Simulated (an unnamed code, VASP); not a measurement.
**WS2 in VASP and in the unnamed code**

The input INCAR:

```
SYSTEM = WS2
PREC     = Accurate       ! precision mode
ENCUT    = 500            ! plane-wave cutoff, eV
EDIFF    = 1E-6           ! SCF threshold, eV
ISMEAR   = 0              ! smearing method
SIGMA    = 0.05           ! smearing width, eV
LREAL    = .FALSE.        ! projectors in reciprocal space
LASPH    = .TRUE.         ! aspherical terms in the spheres
NELM     = 120            ! most SCF steps
ALGO     = Normal         ! electronic algorithm
ISIF     = 2              ! what is computed and relaxed
LWAVE    = .FALSE.        ! write WAVECAR
LCHARG   = .FALSE.        ! write CHGCAR
GGA      = PS             ! functional
NBANDS   = 20             ! bands
GGA_COMPAT= .FALSE.
```

KPOINTS

```
Automatic mesh
0
G
  12 12 2
  0 0 0
```

POSCAR

```
WS2
1.0
    3.1457762098      0.0000000000      0.0000000000
   -1.5728881049      2.7243221123      0.0000000000
    0.0000000000      0.0000000000     16.9534209708
W S
1 2
Direct
    0.3457547079      0.6350309672      0.0049982637
    0.6790880412      0.3016976339      0.9125744117
    0.6418239175      0.3966047322      0.0824273246
```

Input for the unnamed code:

```yaml
crystal:
  lattice:
    - [3.1457762098, 0.0, 0.0]
    - [-1.5728881049, 2.7243221123, 0.0]
    - [0.0, 0.0, 16.9534209708]
  atoms:
    - { symbol: W, position: [0.3457547079, 0.6350309672, 0.0049982637] }
    - { symbol: S, position: [0.6790880412, 0.3016976339, 0.9125744117] }
    - { symbol: S, position: [0.6418239175, 0.3966047322, 0.0824273246] }
basis:
  ecutwfc: 420
kpoints:
  mp_grid: { grid: [12, 12, 2] }
hamiltonian:
  xc: pbesol
scf:
  occupations: { method: gaussian, width: 0.05 }
output:
  forces: true
  stress: true
  eigenvalues: true
```

Change from the starting cell: atom 3 moved 0.45 Å.

Alike in both runs: task single point; functional PBEsol; k mesh 12 × 12 × 2; occupations gaussian, width 0.05 eV; no spin polarisation.

```csv
,VASP,unnamed code
version,VASP 6.6.1,unnamed code
potentials or method,"VASP PAW PBE potentials, release 64 (W_sv, S)","scalar-relativistic, plane waves, PAW"
plane-wave cutoff (eV),500,420
valence electrons in the cell,26,26
```

The unnamed code gave:

- gap on the k mesh at the Fermi level (eV): 0.61
- least direct gap on the mesh (eV): 0.94
- rms of the force components (eV/Å): 6.153

**Question.** What did VASP give for the same quantities?

**Answer.** gap on the k mesh at the Fermi level (eV): 0.63; least direct gap on the mesh (eV): 0.95; rms of the force components (eV/Å): 6.136.

VASP's potentials were made for PBE, not for PBEsol. Atom by atom the forces differ by 0.022 eV/Å (rms over components). With one functional, cell and mesh, what is left measures potentials, basis and numerics.

Neither program's run includes spin-orbit coupling.

Run times:

|  | VASP | unnamed code |
| --- | --- | --- |
| wall time | not given | 29 s |
| run on | 1 core | 1 thread |
| processor | virtual AMD Turin | Arm Neoverse V2 |
| launch command | `mpirun -np 1 vasp_std > vasp.out` | `dft run input.yaml --threads 1 --pin off --max-ram 2560MiB --backend cpu --events-out ev --progress --plain --runs-dir out` |

Each time is that of a single run on a shared host, so it is rough. A time includes anything else that the run computed. The unnamed code was a development build.
